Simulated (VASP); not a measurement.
# RuRhO2 (P1) in VASP: single point with PBE

Aim: the single point of RuRhO2 with PBE.

Everything below comes from runs of VASP 6.6.1. Logs are shortened: lines on timing, memory, paths and dates and some standing lists are left out, and cuts for length are marked.

### 1 The cell of the first run

The typed cell holds 4 atoms: a = 2.995 Å, b = 2.928 Å, c = 6.313 Å, α = 101.34°, β = 104.67°, γ = 59.28°.

### 2 Single point, PBE, non-collinear spin, typed start

INCAR reads:

```
  PREC = Accurate
  ENCUT = 600
  EDIFF = 1E-6
  ISMEAR = -1
  SIGMA = 0.0402
  LREAL = False
  LASPH = True
  NELM = 200
  ALGO = Normal
  ISIF = 2
  LWAVE = False
  LCHARG = True
  LNONCOLLINEAR = True
  MAGMOM = -0.031 -0.265 0.964 0.063 0.53 -1.927 0 0 0 0 0 0
  LORBIT = 11
  LMAXMIX = 4
  GGA = PE
  LVHAR = True
  NBANDS = 55
  GGA_COMPAT = False
  KPAR = 4
```

KPOINTS reads:

```
Automatic mesh
0
Gamma
  7 7 3
  0 0.5 0.5
```

POSCAR reads:

```
RuRhO2
1.0
    1.4981730000      2.5932920000     -0.0245960000
   -1.4303610000      2.5541400000      0.0588590000
   -0.1974340000     -1.6743710000      6.0840050000
Rh Ru O
1 1 2
Direct
    0.9844460000      0.0127870000      0.0009790000
    0.5138340000      0.4673480000      0.4910110000
    0.1184420000      0.1030180000      0.3414540000
    0.8922540000      0.8723730000      0.6688320000
```

Potentials or basis: VASP PAW PBE potentials, release 64 (Rh_pv, Ru_pv, O).

Launch:

```console
cat potpaw_PBE.64/Rh_pv/POTCAR potpaw_PBE.64/Ru_pv/POTCAR potpaw_PBE.64/O/POTCAR > POTCAR
mpirun -np 4 vasp_ncl > vasp.out
```

OUTCAR:

```text
PREC = Accurate
   ENCUT = 600
   EDIFF = 1E-6
   ISMEAR = -1
   LREAL = False
   LASPH = True
   NELM = 200
   ISIF = 2
   LNONCOLLINEAR = True
   LORBIT = 11
   GGA = PE

 ion  position               nearest neighbor table
   1  0.984  0.013  0.001-   4 2.03   3 2.07
   2  0.514  0.467  0.491-   3 1.91   4 1.92   3 1.94   3 1.95   4 2.04   4 2.10
   3  0.118  0.103  0.341-   2 1.91   2 1.94   2 1.95   1 2.07
   4  0.892  0.872  0.669-   2 1.92   1 2.03   2 2.04   2 2.10

  LATTYP: Found a triclinic cell.
 ALAT       =     2.9279733796
 B/A-ratio  =     1.0229069627
 C/A-ratio  =     2.3198989939
 COS(alpha) =     0.0145756721
 COS(beta)  =     0.3886581576
 COS(gamma) =     0.5107817775

  Lattice vectors:

 A1 = (  -1.4303610000,   2.5541400000,   0.0588590000)
 A2 = (   1.4981730000,   2.5932920000,  -0.0245960000)
 A3 = (  -2.7311000000,   1.6352190000,  -6.0005500000)

Analysis of symmetry for initial positions (statically):
=====================================================================
 Subroutine PRICEL returns:
 Original cell was already a primitive cell.

 Routine SETGRP: Setting up the symmetry group for a
 triclinic supercell.

 Subroutine GETGRP returns: Found  1 space group operations
 (whereof  1 operations were pure point group operations)
 out of a pool of  2 trial point group operations.

The static configuration has the point symmetry C_1 .

Analysis of symmetry for dynamics (positions and initial velocities):
=====================================================================
 Subroutine PRICEL returns:
 Original cell was already a primitive cell.

 Routine SETGRP: Setting up the symmetry group for a
 triclinic supercell.

 Subroutine GETGRP returns: Found  1 space group operations
 (whereof  1 operations were pure point group operations)
 out of a pool of  2 trial point group operations.

The dynamic configuration has the point symmetry C_1 .

Analysis of structural, dynamic, and magnetic symmetry:
=====================================================================
 Subroutine PRICEL returns:
 Original cell was already a primitive cell.

 Routine SETGRP: Setting up the symmetry group for a
 triclinic supercell.

 Subroutine GETGRP returns: Found  1 space group operations
 (whereof  1 operations were pure point group operations)
 out of a pool of  2 trial point group operations.

The overall configuration has the point symmetry C_1 .

 Subroutine INISYM returns: Found  1 space group operations
 (whereof  1 operations are pure point group operations),
 and found     1 'primitive' translations

----------------------------------------------------------------------------------------

                                     Primitive cell

  volume of cell :      45.8946

  direct lattice vectors                    reciprocal lattice vectors
     1.498173000  2.593292000 -0.024596000     0.340736377  0.189362296  0.063171493
    -1.430361000  2.554140000  0.058859000    -0.342881866  0.198499175  0.043501727
    -0.197434000 -1.674371000  6.084005000     0.004694677 -0.001154816  0.164199947

  length of vectors
     2.995044357  2.927973380  6.313288784     0.394905046  0.398575334  0.164271106

  position of ions in fractional coordinates (direct lattice)
     0.984446000  0.012787000  0.000979000
     0.513834000  0.467348000  0.491011000
     0.118442000  0.103018000  0.341454000
     0.892254000  0.872373000  0.668832000

  ion indices of the primitive-cell ions
   primitive index   ion index
                 1           1
                 2           2
                 3           3
                 4           4

----------------------------------------------------------------------------------------

 KPOINTS: Automatic mesh

Automatic generation of k-mesh.
 Grid dimensions read from file:
 generate k-points for:    7    7    3

 Generating k-lattice:

  Cartesian coordinates                     Fractional coordinates (reciprocal lattice)
     0.048676625  0.027051757  0.009024499     0.142857143  0.000000000  0.000000000
    -0.048983124  0.028357025  0.006214532    -0.000000000  0.142857143  0.000000000
     0.001564892 -0.000384939  0.054733316    -0.000000000  0.000000000  0.333333333

  Length of vectors
     0.056415007  0.056939333  0.054757035

  Shift w.r.t. Gamma in fractional coordinates (k-lattice)
     0.000000000  0.500000000  0.500000000

 Subroutine IBZKPT returns following result:
 ===========================================

 Found    147 irreducible k-points:

 Following reciprocal coordinates:
            Coordinates               Weight
  0.000000  0.071429  0.166667      1.000000
 -0.000000 -0.071429 -0.166667      1.000000
  0.142857  0.071429  0.166667      1.000000
 -0.142857 -0.071429 -0.166667      1.000000
  0.285714  0.071429  0.166667      1.000000
 -0.285714 -0.071429 -0.166667      1.000000
[... 16 lines left out ...]
 -0.428571  0.214286  0.166667      1.000000
  0.428571 -0.214286 -0.166667      1.000000
 [... further k-points ...]
   k-points           NKPTS =    147   k-points in BZ     NKDIM =    147   number of bands    NBANDS=     55
   number of dos      NEDOS =    301   number of ions     NIONS =      4
   total plane-waves  NPLWV =  28800
   dimension x,y,z NGX =    24 NGY =   24 NGZ =   50
   dimension x,y,z NGXF=    48 NGYF=   48 NGZF=  100
   ions per type =               1   1   2
   NGX,Y,Z   is equivalent  to a cutoff of  13.32, 13.63, 13.17 a.u.
   NGXF,Y,Z  is equivalent  to a cutoff of  26.64, 27.25, 26.33 a.u.
 SYSTEM =  unknown system
   PREC   = accura    normal or accurate (medium, high low for compatibility)
   ISTART =      0    job   : 0-new  1-cont  2-samecut
   ICHARG =      2    charge: 1-file 2-atom 10-const
   ISPIN  =      1    spin polarized calculation?
   LNONCOLLINEAR =      T non collinear calculations
   LSORBIT =      F    spin-orbit coupling
   LASPH  =      T    aspherical Exc in radial PAW
   ENCUT  =  600.0 eV  44.10 Ry    6.64 a.u.   5.98  5.85 12.61*2*pi/ulx,y,z
   NELM   =    200;   NELMIN=  2; NELMDL= -5     # of ELM steps
   EDIFF  = 0.1E-05   stopping-criterion for ELM
   LREAL  =      F    real-space projection
   EDIFFG = 0.1E-04   stopping-criterion for IOM
   NSW    =      0    number of steps for IOM
[... 5 lines left out ...]
   TEBEG  =    0.0;   TEEND  =   0.0 temperature during run
   PSTRESS=    0.0 pullay stress
   NELECT =      41.0000    total number of electrons
   NUPDOWN=      -1.0000    fix difference up-down
   EMIN   =  10.00;   EMAX   =-10.00  energy-range for DOS
   EFERMI =   0.00;   METHOD = LEGACY
   ISMEAR =    -1;   SIGMA  =   0.04  broadening in eV -4-tet -1-fermi 0-gaus
   EFERMI_NEDOS =   21; number of points for ismear=-14 and -15
   IALGO  =     38    algorithm
   IMIX   =      4    mixing-type and parameters
     AMIX     =   0.40;   BMIX     =  1.00
     AMIX_MAG =   1.60;   BMIX_MAG =  1.00
  volume/ion in A,a.u.               =      11.47        77.43
  Fermi-wavevector in a.u.,A,eV,Ry     =   1.576700  2.979530 33.823838  2.485982
  Thomas-Fermi vector in A             =   2.677493
   LORBIT       =     11    0 simple, 1 ext, 2 COOP (PROOUT), +10 PAW based schemes
   GGA     = PE    functional components
   LHFCALC =     F    Hartree Fock is set to
   AEXX    =    0.0000 exact exchange contribution
   IVDW    =     0    specifies the selected vdW correction
   LEPSILON=     F    determine dielectric tensor
   LRPA    =     F    only Hartree local field effects (RPA)
  energy-cutoff  :      600.00
  volume of cell :       45.89
 maximum number of plane-waves:      3088
   NGX = 11   NGY = 11   NGZ = 25

 number of electron      41.0000001 magnetization      -0.0083809     -0.2347623      0.8137209

 number of electron      41.0000001 magnetization       0.0107335     -0.3676250      1.2080094

 Free energy of the ion-electron system (eV)
  ---------------------------------------------------
  ext. energy  EPLUGINS =         0.00000000
  ---------------------------------------------------
  free energy    TOTEN  =       -27.69789005 eV

  energy without entropy =      -27.67779769  energy(sigma->0) =      -27.68784387

 E-fermi :   8.6351     XC(G=0): -12.5489

 val. band max:        8.6315037226   @ k =   0.2857   0.3571   0.5000
 cond. band min:       8.6362174486   @ k =   0.2857  -0.0714   0.1667
 fundamental gap:      0.0047137260
 Fermi energy:         8.6350704737

 k-point     1 :       0.0000    0.0714    0.1667
  band No.  band energies     occupation
      1     -37.5052      1.00000
      2     -37.4222      1.00000
      3     -37.1102      1.00000
      4     -37.0995      1.00000
      5     -37.0294      1.00000
      6     -37.0168      1.00000
[... 1333 lines left out ...]
     52      17.4538      0.00000
     53      18.2718      0.00000

 [... further k-points ...]

 [bands above 53 left out]

------------------------ aborting loop because EDIFF is reached ----------------------------------------

  FORCE on cell =-STRESS in cart. coord.  units (eV):
  Direction    XX          YY          ZZ          XY          YZ          ZX
  --------------------------------------------------------------------------------------
  -------------------------------------------------------------------------------------
  Total        5.6432255      4.9484973      3.6729422     -1.7038435     -0.8093160      2.7150026
  in kB      197.0047071    172.7517818    128.2222207    -59.4810868    -28.2531806     94.7805983
  external PRESSURE =     165.9929032 kB  Pullay stress =       0.0000000 kB

 VOLUME and BASIS-vectors are now :
 -----------------------------------------------------------------------------
  energy-cutoff  :      600.00
  volume of cell :       45.89
      direct lattice vectors                 reciprocal lattice vectors
     1.498173000  2.593292000 -0.024596000     0.340736377  0.189362296  0.063171493
    -1.430361000  2.554140000  0.058859000    -0.342881866  0.198499175  0.043501727
    -0.197434000 -1.674371000  6.084005000     0.004694677 -0.001154816  0.164199947

 POSITION                                       TOTAL-FORCE (eV/Angst)
 -----------------------------------------------------------------------------------
      1.45639      2.58398     -0.01750         0.274373     -0.067701      0.111471
      0.00439      1.70406      3.00218        -0.614912      0.172888      1.789106
     -0.03732     -0.00144      2.08056        -0.943069      0.297298     -3.452476
     -0.04311      3.42217      4.09858         1.283608     -0.402484      1.551898
 -----------------------------------------------------------------------------------
    total drift:                               -0.000716     -0.000609     -0.000371

  FREE ENERGIE OF THE ION-ELECTRON SYSTEM (eV)
  ---------------------------------------------------
  free  energy   TOTEN  =       -27.6978900460 eV

  energy  without entropy=      -27.6777976891  energy(sigma->0) =      -27.68784387

 total charge

# of ion       s       p       d       tot
------------------------------------------
    1        0.305   6.165   7.099  13.569
    2        0.349   6.359   6.019  12.727
    3        1.558   3.513   0.000   5.071
    4        1.556   3.473   0.000   5.029
--------------------------------------------------
tot          3.768  19.510  13.118  36.395

 magnetization (x)

# of ion       s       p       d       tot
------------------------------------------
    1        0.000   0.000   0.001   0.001
    2        0.000   0.000   0.008   0.008
    3        0.000   0.000   0.000   0.000
    4        0.000   0.001   0.000   0.001
--------------------------------------------------
tot          0.000   0.001   0.009   0.010

 magnetization (y)

# of ion       s       p       d       tot
------------------------------------------
    1       -0.003  -0.001  -0.030  -0.034
    2       -0.003  -0.003  -0.268  -0.274
    3       -0.000  -0.018   0.000  -0.018
    4       -0.001  -0.028   0.000  -0.028
--------------------------------------------------
tot         -0.006  -0.050  -0.298  -0.354

 magnetization (z)

# of ion       s       p       d       tot
------------------------------------------
    1        0.009   0.003   0.099   0.111
    2        0.009   0.010   0.881   0.901
    3        0.001   0.058   0.000   0.059
    4        0.002   0.091   0.000   0.093
--------------------------------------------------
tot          0.021   0.163   0.980   1.164
```

Run time: 12 min. Hardware: 4 MPI ranks of Intel Xeon Platinum 8259CL at 2.50GHz (Skylake/Cascade Lake), shared host; peak memory 0.77 GiB.

What came out:

```yaml
Free_energy: -27.6979 eV
Pressure: 16.6 GPa
Largest_force: 3.591 eV/Å
Band_gap_on_the_k_mesh: zero (bands 41 and 42 overlap by 1.07 eV)
Net_moment: 1.26 μB per cell
Valence_electrons_inside_the_program's_atomic_spheres: Rh 13.57; Ru 12.73; O 5.07, 5.03
```

Forces in eV/Å, atoms in the order of the input:
```
Rh   0.274 -0.068  0.111
Ru  -0.615  0.173  1.789
O   -0.943  0.297 -3.452
O    1.284 -0.402  1.552
```

Stress tensor (GPa, compression positive):
```
19.70 -5.95  9.48
-5.95 17.28 -2.83
 9.48 -2.83 12.82
```

Moments on the atoms (μB; x, y, z):
```
Rh   0.00 -0.03  0.11
Ru   0.01 -0.27  0.90
O    0.00 -0.02  0.06
O    0.00 -0.03  0.09
```

Caveat: the stress differs along the axes, from 13 to 20 GPa; forces of over 1 eV/Å act on the atoms, so gaps and moduli don't describe the material at rest.
